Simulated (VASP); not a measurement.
Here is a VASP 6.6.1 calculation.

Contents of INCAR:

```
PREC = Accurate ; ENCUT = 520
EDIFF = 1E-6 ; ISMEAR = 0
SIGMA = 0.1 ; LREAL = F
LASPH = T ; NELM = 100
ALGO = Normal ; ISIF = 2
LWAVE = F ; LCHARG = F
GGA = PE ; NBANDS = 29
```

File KPOINTS:

```
regular mesh
0
Gamma
  3 3 3
```

File POSCAR:

```
Te3MoPt
1.0
    3.2181674300      1.8580098300      4.0108421100
   -3.2181674300      1.8580098300      4.0108421100
    0.0000000000     -3.7160196600      4.0108421100
Te Mo Pt
3 1 1
Direct
    0.5000000000      0.5000000000      0.0000000000
    0.0000000000      0.5000000000      0.5000000000
    0.5000000000      0.0000000000      0.5000000000
    0.5000000000      0.5000000000      0.5000000000
    0.0000000000      0.0000000000      0.0000000000
```

Potentials or basis: VASP PAW PBE potentials, release 64 (Te, Mo_sv, Pt).

Command:

```sh
$ cat potpaw_PBE.64/Te/POTCAR potpaw_PBE.64/Mo_sv/POTCAR potpaw_PBE.64/Pt/POTCAR > POTCAR
$ mpirun -np 1 vasp_std > vasp.out
```

Q: Predict the band gap on the k mesh.

A: Zero (bands 21 and 22 overlap by 0.22 eV).

Q: Estimate the pressure.

A: -3.2 GPa.

Stress tensor (GPa, compression positive):
```
-3.34  0.00  0.00
 0.00 -3.34  0.00
 0.00  0.00 -2.78
```

Caveat: the k points lie up to 0.41 Å⁻¹ apart; spin-orbit coupling is left out, which moves the levels of the heavy elements.

The PBE single point behind this (5 atoms in its input) needed 27 s on one MPI rank of Intel Xeon Platinum 8488C (Sapphire Rapids). The host was shared, so the time is rough.
